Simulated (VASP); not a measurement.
# Mn (P6_3/mmc) in VASP: further runs

Mn is run at these levels: PBE; tasks: single point, relaxation of shape and atoms at fixed volume.

All numbers are computed with VASP 6.6.1; they aren't measurements. Logs are shortened: lines on timing, memory, paths and dates and some standing lists are left out, and cuts for length are marked.

## (1) The cell of the first run

It takes space group P6_3/mmc (No. 194, hexagonal). The conventional cell has a = 1.880 Å, b = 1.880 Å, c = 3.012 Å, α = 90.00°, β = 90.00°, γ = 120.00°. Mn (site symmetry -6m2) has 12 Mn at 1.86 to 1.88 Å within 2.5 Å.

This isn't the form of Mn at room conditions, which is a 58-atom cubic cell.

## (2) Single point, PBE, collinear spin, ferromagnetic start (4.61 Å³/atom)

INCAR

```
SYSTEM = Mn
ALGO = Normal ; EDIFF = 1E-6
ENCUT = 680 ; GGA = PE
GGA_COMPAT = .False. ; ISIF = 2
ISMEAR = -1 ; ISPIN = 2
LASPH = .True. ; LCHARG = .False.
LMAXMIX = 4 ; LORBIT = 11
LREAL = .False. ; LWAVE = .False.
MAGMOM = 3 3 ; NBANDS = 26
NELM = 200 ; PREC = Accurate
SIGMA = 0.1
```

KPOINTS

```
k-points
0
Gamma
  17 17 9
  0 0 0
```

POSCAR

```
Mn
1.0
    1.8801110371      0.0000000000      0.0000000000
   -0.9400555185      1.6282239200      0.0000000000
    0.0000000000      0.0000000000      3.0115157860
Mn
2
Direct
    0.3333333333      0.6666666667      0.2500000000
    0.6666666667      0.3333333333      0.7500000000
```

Potentials or basis: VASP PAW PBE potentials, release 64 (Mn_sv).

Run with:

```
$ cat potpaw_PBE.64/Mn_sv/POTCAR > POTCAR
$ mpirun -np 1 vasp_std > vasp.out
```

OUTCAR:

```text
SYSTEM = Mn
   EDIFF = 1E-6
   ENCUT = 680
   GGA = PE
   ISIF = 2
   ISMEAR = -1
   ISPIN = 2
   LASPH = .True.
   LORBIT = 11
   LREAL = .False.
   NELM = 200
   PREC = Accurate

 ion  position               nearest neighbor table
   1  0.333  0.667  0.250-   2 1.86   2 1.86   2 1.86   2 1.86   2 1.86   2 1.86   2 2.64   2 2.64
                             2 2.64   2 2.64   2 2.64   2 2.64
   2  0.667  0.333  0.750-   1 1.86   1 1.86   1 1.86   1 1.86   1 1.86   1 1.86   1 2.64   1 2.64
                             1 2.64   1 2.64   1 2.64   1 2.64

  LATTYP: Found a hexagonal cell.
 ALAT       =     1.8801110371
 C/A-ratio  =     1.6017754944

  Lattice vectors:

 A1 = (   1.8801110371,   0.0000000000,   0.0000000000)
 A2 = (  -0.9400555185,   1.6282239200,   0.0000000000)
 A3 = (   0.0000000000,   0.0000000000,   3.0115157860)

Analysis of symmetry for initial positions (statically):
=====================================================================
 Subroutine PRICEL returns:
 Original cell was already a primitive cell.

 Routine SETGRP: Setting up the symmetry group for a
 hexagonal supercell.

 Subroutine GETGRP returns: Found 24 space group operations
 (whereof 12 operations were pure point group operations)
 out of a pool of 24 trial point group operations.

The static configuration has the point symmetry D_3d.
 The point group associated with its full space group is D_6h.

Analysis of symmetry for dynamics (positions and initial velocities):
=====================================================================
 Subroutine PRICEL returns:
 Original cell was already a primitive cell.

 Routine SETGRP: Setting up the symmetry group for a
 hexagonal supercell.

 Subroutine GETGRP returns: Found 24 space group operations
 (whereof 12 operations were pure point group operations)
 out of a pool of 24 trial point group operations.

The dynamic configuration has the point symmetry D_3d.
 The point group associated with its full space group is D_6h.

Analysis of structural, dynamic, and magnetic symmetry:
=====================================================================
 Subroutine PRICEL returns:
 Original cell was already a primitive cell.

 Routine SETGRP: Setting up the symmetry group for a
 hexagonal supercell.

 Subroutine GETGRP returns: Found 24 space group operations
 (whereof 12 operations were pure point group operations)
 out of a pool of 24 trial point group operations.

The overall configuration has the point symmetry D_3d.
 The point group associated with its full space group is D_6h.

 Subroutine INISYM returns: Found 24 space group operations
 (whereof 12 operations are pure point group operations),
 and found     1 'primitive' translations

----------------------------------------------------------------------------------------

                                     Primitive cell

  volume of cell :       9.2190

  direct lattice vectors                    reciprocal lattice vectors
     1.880111037  0.000000000  0.000000000     0.531883479  0.307083070  0.000000000
    -0.940055519  1.628223920  0.000000000     0.000000000  0.614166140  0.000000000
     0.000000000  0.000000000  3.011515786     0.000000000  0.000000000  0.332058694

  length of vectors
     1.880111037  1.880111037  3.011515786     0.614166140  0.614166140  0.332058694

  position of ions in fractional coordinates (direct lattice)
     0.333333333  0.666666667  0.250000000
     0.666666667  0.333333333  0.750000000

  ion indices of the primitive-cell ions
   primitive index   ion index
                 1           1
                 2           2

----------------------------------------------------------------------------------------

 KPOINTS: k-points

Automatic generation of k-mesh.
 Grid dimensions read from file:
 generate k-points for:   17   17    9

 Generating k-lattice:

  Cartesian coordinates                     Fractional coordinates (reciprocal lattice)
     0.031287263  0.018063710  0.000000000     0.058823529  0.000000000  0.000000000
     0.000000000  0.036127420  0.000000000     0.000000000  0.058823529  0.000000000
     0.000000000  0.000000000  0.036895410     0.000000000  0.000000000  0.111111111

  Length of vectors
     0.036127420  0.036127420  0.036895410

  Shift w.r.t. Gamma in fractional coordinates (k-lattice)
     0.000000000  0.000000000  0.000000000

 Subroutine IBZKPT returns following result:
 ===========================================

 Found    165 irreducible k-points:

 Following reciprocal coordinates:
            Coordinates               Weight
  0.000000  0.000000  0.000000      1.000000
  0.058824  0.000000  0.000000      6.000000
  0.117647  0.000000  0.000000      6.000000
  0.176471  0.000000  0.000000      6.000000
  0.235294  0.000000  0.000000      6.000000
  0.294118  0.000000  0.000000      6.000000
[... 16 lines left out ...]
  0.411765  0.117647  0.000000     12.000000
  0.176471  0.176471  0.000000      6.000000
 [... further k-points ...]
   k-points           NKPTS =    165   k-points in BZ     NKDIM =    165   number of bands    NBANDS=     26
   number of dos      NEDOS =    301   number of ions     NIONS =      2
   total plane-waves  NPLWV =   7168
   dimension x,y,z NGX =    16 NGY =   16 NGZ =   28
   dimension x,y,z NGXF=    32 NGYF=   32 NGZF=   56
   ions per type =               2
   NGX,Y,Z   is equivalent  to a cutoff of  14.15, 14.15, 15.46 a.u.
   NGXF,Y,Z  is equivalent  to a cutoff of  28.30, 28.30, 30.91 a.u.
 SYSTEM =  Mn
   PREC   = accura    normal or accurate (medium, high low for compatibility)
   ISTART =      0    job   : 0-new  1-cont  2-samecut
   ICHARG =      2    charge: 1-file 2-atom 10-const
   ISPIN  =      2    spin polarized calculation?
   LNONCOLLINEAR =      F non collinear calculations
   LSORBIT =      F    spin-orbit coupling
   LASPH  =      T    aspherical Exc in radial PAW
   ENCUT  =  680.0 eV  49.98 Ry    7.07 a.u.   4.00  4.00  6.40*2*pi/ulx,y,z
   NELM   =    200;   NELMIN=  2; NELMDL= -5     # of ELM steps
   EDIFF  = 0.1E-05   stopping-criterion for ELM
   LREAL  =      F    real-space projection
   EDIFFG = 0.1E-04   stopping-criterion for IOM
   NSW    =      0    number of steps for IOM
   IBRION =     -1    ionic relax: 0-MD 1-quasi-New 2-CG
   NFREE  =      0    steps in history (QN), initial steepest desc. (CG)
   ISIF   =      2    stress and relaxation
   ISYM   =      2    0-nonsym 1-usesym 2-fastsym
   POTIM  = 0.5000    time-step for ionic-motion
   TEBEG  =    0.0;   TEEND  =   0.0 temperature during run
   PSTRESS=    0.0 pullay stress
   NELECT =      30.0000    total number of electrons
   NUPDOWN=      -1.0000    fix difference up-down
   EMIN   =  10.00;   EMAX   =-10.00  energy-range for DOS
   EFERMI =   0.00;   METHOD = LEGACY
   ISMEAR =    -1;   SIGMA  =   0.10  broadening in eV -4-tet -1-fermi 0-gaus
   EFERMI_NEDOS =   21; number of points for ismear=-14 and -15
   IALGO  =     38    algorithm
   IMIX   =      4    mixing-type and parameters
     AMIX     =   0.40;   BMIX     =  1.00
     AMIX_MAG =   1.60;   BMIX_MAG =  1.00
  volume/ion in A,a.u.               =       4.61        31.11
  Fermi-wavevector in a.u.,A,eV,Ry     =   2.425982  4.584442 80.075605  5.885391
  Thomas-Fermi vector in A             =   3.321221
   LORBIT       =     11    0 simple, 1 ext, 2 COOP (PROOUT), +10 PAW based schemes
   GGA     = PE    functional components
   LHFCALC =     F    Hartree Fock is set to
   AEXX    =    0.0000 exact exchange contribution
   IVDW    =     0    specifies the selected vdW correction
   LEPSILON=     F    determine dielectric tensor
   LRPA    =     F    only Hartree local field effects (RPA)
 spin polarized calculation
  energy-cutoff  :      680.00
  volume of cell :        9.22
 maximum number of plane-waves:       382
 NGX is ok and might be reduce to    16

 number of electron      29.9999999 magnetization      -0.0000902

 number of electron      29.9999999 magnetization       0.0000013

 Free energy of the ion-electron system (eV)
  ---------------------------------------------------
  ext. energy  EPLUGINS =         0.00000000
  ---------------------------------------------------
  free energy    TOTEN  =         6.63908775 eV

  energy without entropy =        6.66953938  energy(sigma->0) =        6.65431357

 E-fermi :  35.5934     XC(G=0): -20.1161

 val. band max:       35.5713915293   @ k =   0.1176   0.1176   0.0000
 cond. band min:      35.5987480884   @ k =   0.4118   0.0588   0.4444
 fundamental gap:      0.0273565591
 Fermi energy:        35.5933961418

 spin component 1

 k-point     1 :       0.0000    0.0000    0.0000
  band No.  band energies     occupation
      1     -47.9656      1.00000
      2     -44.6987      1.00000
      3     -19.1551      1.00000
      4     -11.7297      1.00000
      5     -11.7297      1.00000
      6     -10.6929      1.00000
[... 18 lines left out ...]
     25      78.3682      0.00000
     26      78.3682      0.00000
[... 644 lines left out ...]
      4     -15.3794      1.00000
      5     -15.2511      1.00000
      6     -12.9387      1.00000
[... 18 lines left out ...]
     25      70.6833      0.00000
     26      75.3223      0.00000

 [... further k-points ...]

 spin component 2

 k-point     1 :       0.0000    0.0000    0.0000
  band No.  band energies     occupation
      1     -47.9656      1.00000
      2     -44.6987      1.00000
      3     -19.1552      1.00000
      4     -11.7297      1.00000
      5     -11.7297      1.00000
      6     -10.6929      1.00000
[... 18 lines left out ...]
     25      78.3681      0.00000
     26      78.3681      0.00000
[... 644 lines left out ...]
      4     -15.3794      1.00000
      5     -15.2511      1.00000
      6     -12.9387      1.00000
[... 18 lines left out ...]
     25      70.6833      0.00000
     26      75.3339      0.00000

 [... further k-points ...]

------------------------ aborting loop because EDIFF is reached ----------------------------------------

  FORCE on cell =-STRESS in cart. coord.  units (eV):
  Direction    XX          YY          ZZ          XY          YZ          ZX
  --------------------------------------------------------------------------------------
  -------------------------------------------------------------------------------------
  Total       75.5748897     75.5748897     75.6813385      0.0000000     -0.0000000      0.0000000
  in kB    13134.2515856  13134.2515846  13152.7514563      0.0000004     -0.0000000      0.0000000
  external PRESSURE =   13140.4182089 kB  Pullay stress =       0.0000000 kB

 VOLUME and BASIS-vectors are now :
 -----------------------------------------------------------------------------
  energy-cutoff  :      680.00
  volume of cell :        9.22
      direct lattice vectors                 reciprocal lattice vectors
     1.880111037  0.000000000  0.000000000     0.531883479  0.307083070  0.000000000
    -0.940055519  1.628223920  0.000000000     0.000000000  0.614166140  0.000000000
     0.000000000  0.000000000  3.011515786     0.000000000  0.000000000  0.332058694

 POSITION                                       TOTAL-FORCE (eV/Angst)
 -----------------------------------------------------------------------------------
     -0.00000      1.08548      0.75288        -0.000000      0.000000      0.000000
      0.94006      0.54274      2.25864         0.000000     -0.000000      0.000000
 -----------------------------------------------------------------------------------
    total drift:                                0.000000     -0.000000      0.000000

  FREE ENERGIE OF THE ION-ELECTRON SYSTEM (eV)
  ---------------------------------------------------
  free  energy   TOTEN  =         6.6390877507 eV

  energy  without entropy=        6.6695393798  energy(sigma->0) =        6.65431357

 total charge

# of ion       s       p       d       tot
------------------------------------------
    1        2.576   6.342   6.329  15.247
    2        2.576   6.342   6.329  15.247
--------------------------------------------------
tot          5.151  12.683  12.659  30.494

 magnetization (x)

# of ion       s       p       d       tot
------------------------------------------
    1       -0.000  -0.000   0.000   0.000
    2       -0.000  -0.000   0.000   0.000
--------------------------------------------------
tot         -0.000  -0.000   0.000   0.000
```

Run time: 2 min. Hardware: 1 thread of Intel Xeon Platinum 8375C at 2.90GHz (Ice Lake), shared host; peak memory 0.19 GiB.

The run converged, but its numbers aren't listed here, since they failed a check.

Caveat: atoms lie so close that the PAW spheres overlap strongly, which falsifies energies and pressures; the cell stands under pressure; the moments typed at the start vanished in this run.

## (3) Relaxation of shape and atoms at fixed volume, PBE, collinear spin, ferromagnetic start

This run uses another cell than the first one, of 6.22 Å³/atom.

INCAR

```
SYSTEM = Mn
  PREC = Accurate
  ENCUT = 500
  EDIFF = 1E-7
  ISMEAR = -1
  SIGMA = 0.1
  LREAL = .False.
  LASPH = .True.
  NELM = 200
  ALGO = Normal
  ISIF = 4
  LWAVE = .False.
  LCHARG = .False.
  ISPIN = 2
  MAGMOM = 3 3
  LORBIT = 11
  LMAXMIX = 4
  GGA = PE
  IBRION = 2
  NSW = 50
  EDIFFG = -0.005
  GGA_COMPAT = .False.
  NELMIN = 4
```

KPOINTS

```
Automatic mesh
0
Gamma
  17 17 9
  0 0 0
```

POSCAR

```
Mn
1.0
    2.0712429077      0.0000000000      0.0000000000
   -1.0356214538      1.7937489754      0.0000000000
    0.0000000000      0.0000000000      3.3469529805
Mn
2
Direct
    0.3333333333      0.6666666667      0.2500000000
    0.6666666667      0.3333333333      0.7500000000
```

Potentials or basis: VASP PAW PBE potentials, release 64 (Mn_pv).

Run with:

```
$ cat potpaw_PBE.64/Mn_pv/POTCAR > POTCAR
$ mpirun -np 1 vasp_std > vasp.out
```

Run time: 2 min. Hardware: 1 thread of Oxide Virtual Turin-like, shared host; peak memory 0.14 GiB.

It converged, with:

- Free energy: -9.3301 eV
- Energy gained by relaxing: 0.3 meV/atom
- Ionic steps: 3
- Pressure after relaxing: 493.2 GPa
- Band gap on the k mesh: zero (filled and empty bands overlap)
- Net moment: 0.00 μB per cell

Step by step:
```csv
step,energy change (eV),largest force (eV/Å),pressure (GPa),volume (Å³)
1,0.0000,0.0000,493.24,12.43
2,0.0020,0.0000,493.25,12.43
3,-0.0006,0.0000,493.21,12.43
```

Final structure:
```xyz
2
Lattice="2.0739 0.0000 0.0000 -1.0369 1.7960 0.0000 0.0000 0.0000 3.3385" Properties=species:S:1:pos:R:3 pbc="T T T"
Mn    0.0000    1.1973    0.8346
Mn    1.0369    0.5987    2.5039
```

Levels at points of the mesh, in eV from the Fermi level:
Spin up:
```
           k point  band 11  band 12  band 13  band 14  band 15  band 16
(0.00, 0.00, 0.00)    -2.33    -1.32    -1.32    -0.27    -0.27     3.14
```
Spin down:
| k point | band 11 | band 12 | band 13 | band 14 | band 15 | band 16 |
| --- | --- | --- | --- | --- | --- | --- |
| (0.00, 0.00, 0.00) | -2.33 | -1.32 | -1.32 | -0.27 | -0.27 | 3.14 |

Caveat: atoms lie so close that the PAW spheres overlap strongly, which falsifies energies and pressures; the moments typed at the start vanished in this run.

## (4) Relaxation of shape and atoms at fixed volume, PBE, collinear spin, ferromagnetic start

This run uses another cell than the first one, of 7.29 Å³/atom.

INCAR

```
PREC = Accurate
ENCUT = 500
EDIFF = 1E-7
ISMEAR = -1
SIGMA = 0.1
LREAL = F
LASPH = T
NELM = 200
ALGO = Normal
ISIF = 4
LWAVE = F
LCHARG = F
ISPIN = 2
MAGMOM = 3 3
LORBIT = 11
LMAXMIX = 4
GGA = PE
IBRION = 2
NSW = 50
EDIFFG = -0.005
GGA_COMPAT = F
NELMIN = 4
```

KPOINTS

```
regular mesh
0
Gamma
  17 17 9
```

POSCAR

```
Mn
1.0
    2.1840270218      0.0000000000      0.0000000000
   -1.0920135109      1.8914228835      0.0000000000
    0.0000000000      0.0000000000      3.5292025494
Mn
2
Direct
    0.3333333333      0.6666666667      0.2500000000
    0.6666666667      0.3333333333      0.7500000000
```

Run with:

```
$ cat potpaw_PBE.64/Mn_pv/POTCAR > POTCAR
$ mpirun -np 1 vasp_std > vasp.out
```

Run time: 2.2 min. Hardware: 1 thread of Oxide Virtual Turin-like, shared host; peak memory 0.14 GiB.

It converged, with:

```
Free energy               : -14.1316 eV
Energy gained by relaxing : 0.1 meV/atom
Ionic steps               : 3
Pressure after relaxing   : 250.0 GPa
Band gap on the k mesh    : zero (filled and empty bands overlap)
Net moment                : 0.00 μB per cell
```

The path:
| step | energy change (eV) | largest force (eV/Å) | pressure (GPa) | volume (Å³) |
| --- | --- | --- | --- | --- |
| 1 | 0.0000 | 0.0000 | 249.99 | 14.58 |
| 2 | 0.0001 | 0.0000 | 249.94 | 14.58 |
| 3 | -0.0001 | 0.0000 | 249.96 | 14.58 |

Final structure:
```yaml
crystal:
  lattice:
    - [2.18541, 0.00000, 0.00000]
    - [-1.09271, 1.89262, 0.00000]
    - [0.00000, 0.00000, 3.52473]
  atoms:
    - { symbol: Mn, position: [0.33333, 0.66667, 0.25000] }
    - { symbol: Mn, position: [0.66667, 0.33333, 0.75000] }
```

Levels at points of the mesh, in eV from the Fermi level:
Spin up:
```
           k point  band 11  band 12  band 13  band 14  band 15  band 16
(0.00, 0.00, 0.00)    -1.77    -0.94    -0.94    -0.07    -0.07     2.07
```
Spin down:
```
           k point  band 10  band 11  band 12  band 13  band 14  band 15  band 16  band 17
(0.00, 0.00, 0.00)    -1.81    -1.77    -0.94    -0.94    -0.07    -0.07     2.07     2.66
```

Caveat: the moments typed at the start vanished in this run.

The gap in the log of VASP goes by the Fermi energy; the results here count the filled bands.